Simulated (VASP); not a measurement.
A run of VASP 6.6.1 is set up as follows.

The input INCAR:

```
PREC = Accurate
ENCUT = 520
EDIFF = 1E-6
ISMEAR = -1
SIGMA = 0.1
LREAL = False
LASPH = True
NELM = 100
ALGO = Normal
ISIF = 2
LWAVE = False
LCHARG = False
GGA = PE
NBANDS = 15
```

File KPOINTS:

```
Automatic mesh
0
Gamma
  24 24 13
```

File POSCAR:

```
Fe
1.0
    2.3940765016      0.0000000000      0.0000000000
   -1.1970382508      2.0733310690      0.0000000000
    0.0000000000      0.0000000000      3.7858757493
Fe
2
Direct
    0.3333333333      0.6666666667      0.2500000000
    0.6666666667      0.3333333333      0.7500000000
```

Potentials or basis: VASP PAW PBE potentials, release 64 (Fe).

Command:

```console
$ cat potpaw_PBE.64/Fe/POTCAR > POTCAR
$ mpirun -np 1 vasp_std > vasp.out
```

(1) What does it give for the band gap on the k mesh?

(2) Predict the pressure.

## Answers

(1) zero (bands 8 and 9 overlap by 2.12 eV).

(2) 28.1 GPa.

Caveat: the cell stands under pressure; the run has no spin polarisation.

The PBE single point behind this (2 atoms in its input) needed 49 s on one MPI rank of Intel Xeon 6975P-C (Granite Rapids). The host was shared, so the time is rough.
